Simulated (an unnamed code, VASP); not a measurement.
# One calculation of InGa3P4, two programs

```
Ga In P
1.0
     5.54938    0.00000    0.00000
     0.00000   -5.54938    0.00000
     0.00000    0.00000   -5.54938
Ga In P
3 1 4
Direct
  0.00000 0.00000 0.00000
  0.50000 0.50000 0.00000
  0.00000 0.50000 0.50000
  0.50000 0.00000 0.50000
  0.23985 0.26015 0.23985
  0.76015 0.73985 0.23985
  0.76015 0.26015 0.76015
  0.23985 0.73985 0.76015
```

Alike in both runs: functional PBEsol; k mesh 6 × 6 × 6; occupations gaussian, width 0.01 eV; no spin polarisation.

The unnamed code relaxed the structure, and its values are those at the end. VASP's run is a single point on that final structure, the one shown.

```csv
,VASP,unnamed code
version,VASP 6.6.1,unnamed code
potentials or method,"VASP PAW PBE potentials, release 64 (Ga_d, In_d, P), cutoff 520 eV","scalar-relativistic, plane waves, PAW"
valence electrons in the cell,72,72
```

```tsv
	VASP	unnamed code	unnamed code less VASP
gap on the k mesh at the Fermi level (eV)	1.17	1.16	-0.002
least direct gap on the mesh (eV)	1.17	1.16	-0.002
pressure (GPa)	0.0	0.0	+0.04
```

VASP's potentials were made for PBE, not for PBEsol.

Run times:

- unnamed code: 88 s of wall time on 1 thread of an Arm Neoverse V1, started by `dft run input.yaml --threads 1 --pin off --max-ram 2560MiB --backend cpu --events-out ev --progress --plain --runs-dir out`.

Each time is that of a single run on a host shared with other jobs, which can slow it. The unnamed code's time covers its whole relaxation, of 5 steps. The unnamed code was a development build. These times show the scale of the cost.
